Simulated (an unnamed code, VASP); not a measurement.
Two plane-wave programs on MoSe

```
CELL_PARAMETERS angstrom
0.00000 2.95830 2.95830
2.95830 0.00000 2.95830
2.95830 2.95830 0.00000
ATOMIC_POSITIONS crystal
Mo 0.00000 0.00000 0.00000
Se 0.25000 0.25000 0.25000
```

Alike in both runs: task single point; functional r2SCAN; k mesh 12 × 12 × 12; occupations gaussian, width 0.1 eV; no spin polarisation; Hubbard terms Mo d U = 4.38 eV.

```csv
,VASP,unnamed code
version,VASP 6.6.1,unnamed code
potentials or method,"VASP PAW PBE potentials, release 64 (Mo_sv, Se)","scalar-relativistic, plane waves, PAW"
plane-wave cutoff (eV),520,500
valence electrons in the cell,20,30
```

VASP gave:

* gap on the k mesh at the Fermi level (eV): 0.23
* least direct gap on the mesh (eV): 0.23
* pressure (GPa): 2.0

Which values does the unnamed code return?

gap on the k mesh at the Fermi level (eV): 1.10; least direct gap on the mesh (eV): 1.15; pressure (GPa): 2.6.

VASP's potentials were made for PBE, not for r2SCAN. The programs project onto different local orbitals, so the same U acts differently, and such runs can settle in different states. VASP's potentials hold 20 valence electrons a cell and the unnamed code's 30, so a difference there can come from the potentials and not from the codes.

Cost of the runs:

|  | VASP | unnamed code |
| --- | --- | --- |
| wall time | not given | 29 s |
| run on | 1 core | 1 thread |
| processor | Intel Xeon 6975P-C (Granite Rapids) | Arm Neoverse V1 |
| launch command | `mpirun -np 1 vasp_std > vasp.out` | `dft run input.yaml --threads 1 --pin off --max-ram 2560MiB --backend cpu --events-out ev --progress --plain --runs-dir out` |

Each time is that of a single run on a shared host, so it is rough. A run may also have computed things that aren't shown. The unnamed code was a development build. These times show the scale of the cost.
